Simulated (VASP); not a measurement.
# As (C2/m) in VASP: further runs, part 2 of 2

VASP 6.6.1. Earlier steps stand in the parts before.

**3. Relaxation of cell and atoms, PBE**

The input, INCAR:

```
ALGO = Normal ; EDIFF = 1E-7
EDIFFG = -0.04 ; ENCUT = 510
GGA = PE ; GGA_COMPAT = F
IBRION = 2 ; ISIF = 3
ISMEAR = 0 ; LASPH = T
LCHARG = F ; LREAL = F
LWAVE = F ; NELM = 120
NELMIN = 4 ; NSW = 90
PREC = Accurate ; SIGMA = 0.1
```

The input, KPOINTS:

```
k-points
0
Gamma
  4 4 4
```

The input, POSCAR:

```
As
1.0
    5.3033822514     -3.7483001533      0.0000000000
    5.3033822514      3.7483001533      0.0000000000
   -2.1882141112      0.0000000000      4.4275057156
As
8
Direct
    0.8260000000      0.8260000000      0.1740000000
    0.1740000000      0.1740000000      0.8260000000
    0.2480000000      0.2480000000      0.1860000000
    0.7520000000      0.7520000000      0.8140000000
    0.7691000000      0.3029000000      0.1810000000
    0.6971000000      0.2309000000      0.8190000000
    0.2309000000      0.6971000000      0.8190000000
    0.3029000000      0.7691000000      0.1810000000
```

Potentials or basis: VASP PAW PBE potentials, release 64 (As_d).

On the command line:

```
> cat potpaw_PBE.64/As_d/POTCAR > POTCAR
> mpirun -np 1 vasp_std > vasp.out
```

OUTCAR:

```text
EDIFF = 1E-7
   EDIFFG = -0.04
   ENCUT = 510
   GGA = PE
   IBRION = 2
   ISIF = 3
   ISMEAR = 0
   LASPH = T
   LREAL = F
   NELM = 120
   NELMIN = 4
   NSW = 90
   PREC = Accurate

 ion  position               nearest neighbor table
   1  0.826  0.826  0.174-   4 1.59
   2  0.174  0.174  0.826-   3 1.59
   3  0.248  0.248  0.186-   2 1.59
   4  0.752  0.752  0.814-   1 1.59
   5  0.769  0.303  0.181-   6 1.60
   6  0.697  0.231  0.819-   5 1.60
   7  0.231  0.697  0.819-   8 1.60
   8  0.303  0.769  0.181-   7 1.60

  LATTYP: Found a base centered monoclinic cell.
 ALAT       =    10.6067645028
 B/A-ratio  =     0.7067754078
 C/A-ratio  =     0.4656211067
 COS(beta)  =    -0.4430719219

  Lattice vectors:

 A1 = (   5.3033822514,  -3.7483001533,   0.0000000000)
 A2 = (   5.3033822514,   3.7483001533,   0.0000000000)
 A3 = (  -2.1882141112,   0.0000000000,   4.4275057156)

Analysis of symmetry for initial positions (statically):
=====================================================================
 Subroutine PRICEL returns:
 Original cell was already a primitive cell.

 Routine SETGRP: Setting up the symmetry group for a
 base centered monoclinic supercell.

 Subroutine GETGRP returns: Found  4 space group operations
 (whereof  4 operations were pure point group operations)
 out of a pool of  4 trial point group operations.

The static configuration has the point symmetry C_2h.

Analysis of symmetry for dynamics (positions and initial velocities):
=====================================================================
 Subroutine PRICEL returns:
 Original cell was already a primitive cell.

 Routine SETGRP: Setting up the symmetry group for a
 base centered monoclinic supercell.

 Subroutine GETGRP returns: Found  4 space group operations
 (whereof  4 operations were pure point group operations)
 out of a pool of  4 trial point group operations.

The dynamic configuration has the point symmetry C_2h.

[... 103 lines left out ...]
   ISPIN  =      1    spin polarized calculation?
   LNONCOLLINEAR =      F non collinear calculations
   LSORBIT =      F    spin-orbit coupling
   LASPH  =      T    aspherical Exc in radial PAW
   ENCUT  =  510.0 eV  37.48 Ry    6.12 a.u.  11.96 11.96  9.09*2*pi/ulx,y,z
   NELM   =    120;   NELMIN=  4; NELMDL= -5     # of ELM steps
   EDIFF  = 0.1E-06   stopping-criterion for ELM
   LREAL  =      F    real-space projection
   EDIFFG = -.4E-01   stopping-criterion for IOM
   NSW    =     90    number of steps for IOM
   IBRION =      2    ionic relax: 0-MD 1-quasi-New 2-CG
   NFREE  =      1    steps in history (QN), initial steepest desc. (CG)
   ISIF   =      3    stress and relaxation
   ISYM   =      2    0-nonsym 1-usesym 2-fastsym
   POTIM  = 0.5000    time-step for ionic-motion
   TEBEG  =    0.0;   TEEND  =   0.0 temperature during run
   PSTRESS=    0.0 pullay stress
   NELECT =     120.0000    total number of electrons
   NUPDOWN=      -1.0000    fix difference up-down
   EMIN   =  10.00;   EMAX   =-10.00  energy-range for DOS
   EFERMI =   0.00;   METHOD = LEGACY
   ISMEAR =     0;   SIGMA  =   0.10  broadening in eV -4-tet -1-fermi 0-gaus
   EFERMI_NEDOS =   21; number of points for ismear=-14 and -15
   IALGO  =     38    algorithm
   IMIX   =      4    mixing-type and parameters
     AMIX     =   0.40;   BMIX     =  1.00
     AMIX_MAG =   1.60;   BMIX_MAG =  1.00
  volume/ion in A,a.u.               =      22.00       148.49
  Fermi-wavevector in a.u.,A,eV,Ry     =   1.440820  2.722755 28.245187  2.075963
  Thomas-Fermi vector in A             =   2.559521
   LORBIT       =      0    0 simple, 1 ext, 2 COOP (PROOUT), +10 PAW based schemes
   GGA     = PE    functional components
   LHFCALC =     F    Hartree Fock is set to
   AEXX    =    0.0000 exact exchange contribution
   IVDW    =     0    specifies the selected vdW correction
   LEPSILON=     F    determine dielectric tensor
   LRPA    =     F    only Hartree local field effects (RPA)
 conjugate gradient relaxation of ions
 non-spin polarized calculation
 Gauss-broadening in eV      SIGMA  =   0.10
  energy-cutoff  :      510.00
  volume of cell :      176.03
 maximum number of plane-waves:      4633
   NGX = 23   NGY = 23   NGZ = 19

--------------------------------------- Ionic step        1  -------------------------------------------

 number of electron     120.0000039 magnetization

 Free energy of the ion-electron system (eV)
  ---------------------------------------------------
  ext. energy  EPLUGINS =         0.00000000
  ---------------------------------------------------
  free energy    TOTEN  =         5.50596291 eV

  energy without entropy =        5.52248438  energy(sigma->0) =        5.51422364

 E-fermi :   2.5474     XC(G=0): -10.2412

 val. band max:        2.4663439438   @ k =   0.0000   0.0000   0.5000
 cond. band min:       2.5478582213   @ k =   0.2500   0.0000   0.2500
 fundamental gap:      0.0815142774
 Fermi energy:         2.5474277101
[... 3727 lines left out ...]
     71       5.1088      0.00000
     72       5.2619      0.00000

[... ionic steps 4 to 35 ...]

--------------------------------------- Ionic step       36  -------------------------------------------

 number of electron     119.9999948 magnetization

------------------------ aborting loop because EDIFF is reached ----------------------------------------
[... 79 lines left out ...]
--------------------------------------- Ionic step       38  -------------------------------------------

 number of electron     119.9999946 magnetization

 Free energy of the ion-electron system (eV)
  ---------------------------------------------------
  ext. energy  EPLUGINS =         0.00000000
  ---------------------------------------------------
  free energy    TOTEN  =       -37.35796615 eV

  energy without entropy =      -37.35796615  energy(sigma->0) =      -37.35796615

 E-fermi :   0.8062     XC(G=0):  -8.2332

 val. band max:        0.2609643267   @ k =   0.0000   0.0000   0.5000
 cond. band min:       1.4527537404   @ k =   0.2500   0.2500   0.5000
 fundamental gap:      1.1917894137
 Fermi energy:         0.8062256938
[... 1498 lines left out ...]
     71       5.1106      0.00000
     72       5.1115      0.00000

 k-point    21 :       0.2500    0.2500    0.5000
  band No.  band energies     occupation
      1
```

Wall time 1.8 h (1 thread of Intel Xeon 6975P-C (Granite Rapids), shared host); peak memory 0.42 GiB.

Results:

| Item | Value |
| --- | --- |
| Free energy | -37.3580 eV |
| Relaxed volume | 32.24 Å³/atom |
| Relaxed cell | a = 7.213 Å, b = 7.213 Å, c = 6.594 Å, α = 115.49°, β = 115.49°, γ = 60.05° |
| Space group after relaxing (to 0.1 Å) | C2/m (No. 12) |
| Pressure after relaxing | 0.0 GPa |
| Largest force after relaxing | 0.025 eV/Å |
| Band gap on the k mesh | 1.19 eV (least direct gap 1.40 eV) |

Forces in eV/Å, atoms in the order of the input:
```
As  -0.003  0.000  0.007
As   0.003  0.000 -0.007
As  -0.012  0.000  0.002
As   0.012  0.000 -0.002
As  -0.012  0.006 -0.021
As   0.012  0.006  0.021
As   0.012 -0.006  0.021
As  -0.012 -0.006 -0.021
```

Final structure:
```yaml
crystal:
  lattice:
    - [6.23772, -3.60909, -0.30598]
    - [6.23772, 3.60909, -0.30598]
    - [-2.99371, 0.00000, 5.87571]
  atoms:
    - { symbol: As, position: [0.86491, 0.86491, 0.62049] }
    - { symbol: As, position: [0.13509, 0.13509, 0.37951] }
    - { symbol: As, position: [0.36574, 0.36574, 0.62064] }
    - { symbol: As, position: [0.63426, 0.63426, 0.37936] }
    - { symbol: As, position: [0.86578, 0.36494, 0.62281] }
    - { symbol: As, position: [0.63506, 0.13422, 0.37719] }
    - { symbol: As, position: [0.13422, 0.63506, 0.37719] }
    - { symbol: As, position: [0.36494, 0.86578, 0.62281] }
```

Caveat: the volume moved by over 15 % at a fixed basis, so the end points are rough; this functional lacks dispersion, which binds layers or chains, so the pressure and a relaxed spacing across them are unreliable. A k mesh can miss the band edges.

**4. Single point, PBE**

This run uses another cell than the first one, of 34.30 Å³/atom.

The input, INCAR:

```
SYSTEM = As
PREC = Accurate ; ENCUT = 510
EDIFF = 1E-6 ; ISMEAR = 0
SIGMA = 0.02 ; LREAL = .False.
LASPH = .True. ; NELM = 120
ALGO = Normal ; ISIF = 2
LWAVE = .False. ; LCHARG = .False.
GGA = PE ; NBANDS = 22
GGA_COMPAT = .False.
```

The input, KPOINTS:

```
regular mesh
0
Gamma
  10 10 6
  0 0 0
```

The input, POSCAR:

```
As
1.0
    3.1238650555     -1.8032541866     -0.0357970300
    3.1238650555      1.8032541866     -0.0357970300
   -2.6872318904      0.0000000000      6.1190372410
As
2
Direct
    0.1162466564      0.1162466564      0.3857473726
    0.8837533436      0.8837533436      0.6142526274
```

On the command line:

```
> cat potpaw_PBE.64/As_d/POTCAR > POTCAR
> mpirun -np 1 vasp_std > vasp.out
```

It took 2.1 min on 1 thread of Intel Xeon Platinum 8488C (Sapphire Rapids), shared host; peak memory 0.32 GiB.

It converged, with:

```yaml
Free_energy: -9.3612 eV
Pressure: 0.1 GPa
Largest_force: 0.019 eV/Å
Band_gap_on_the_k_mesh: 1.38 eV (least direct gap 1.74 eV)
```

Forces in eV/Å, atoms in the order of the input:
```
As   0.000  0.000 -0.019
As   0.000  0.000  0.019
```

Levels at points of the mesh, in eV from the valence-band top:
```tsv
k point	band 12	band 13	band 14	band 15	band 16	band 17	band 18	band 19
(0.00, 0.00, 0.00)	-7.11	-0.98	-0.03	-0.03	2.15	3.47	3.47	6.90
(0.50, 0.00, 0.00)	-9.11	-3.40	-1.90	-1.67	2.07	3.27	4.47	6.02
(0.50, 0.50, 0.00)	-9.13	-3.48	-1.90	-1.59	1.94	3.39	4.56	7.12
(0.00, 0.00, 0.50)	-7.25	-0.07	-0.04	-0.03	1.71	3.48	3.48	5.56
(0.50, 0.00, 0.50)	-9.13	-3.43	-1.91	-1.49	1.84	3.01	4.53	6.52
(0.50, 0.50, 0.50)	-9.12	-3.35	-1.89	-1.58	1.96	2.92	4.45	5.76
```

Caveat: this functional lacks dispersion, which binds layers or chains, so the pressure and a relaxed spacing across them are unreliable.

**5. Overview**

```tsv
task	cell	k mesh	smearing	gap on the mesh (eV)	pressure (GPa)	largest force (eV/Å)
single point	a = 3.512, b = 3.512, c = 4.645 Å, angles 113.1, 113.1, 64.8°, 2 atoms, atomic positions A	6 × 6 × 4	gaussian 0.1 eV	none	296.5	200.81
relaxation of cell and atoms	relaxed from a = 6.494, b = 6.494, c = 4.939 Å, angles 111.2, 111.2, 70.5°, 8 atoms, atomic positions B	4 × 4 × 4	gaussian 0.1 eV	1.19	0.0	0.03
single point	a = 3.607, b = 3.607, c = 6.683 Å, angles 110.9, 110.9, 60.0°, 2 atoms, atomic positions C	10 × 10 × 6	gaussian 0.02 eV	1.38	0.1	0.02
```

Alike in all rows: level PBE; potentials or basis VASP PAW PBE potentials, release 64 (As_d); no spin polarisation; cutoff (eV) 510.

Caveats: some runs use coarse meshes; this functional lacks dispersion, which binds layers or chains, so the pressure and a relaxed spacing across them are unreliable; atoms lie so close that the PAW spheres overlap strongly, which falsifies energies and pressures (at least some runs); forces of over 1 eV/Å act on the atoms, so gaps and moduli don't describe the material at rest (at least some runs); the volume moved by over 15 % at a fixed basis, so the end points are rough (at least some runs).

Absolute energies hang on the potentials; compare differences alone.

The gap in the log of VASP goes by the Fermi energy; the results here count the filled bands.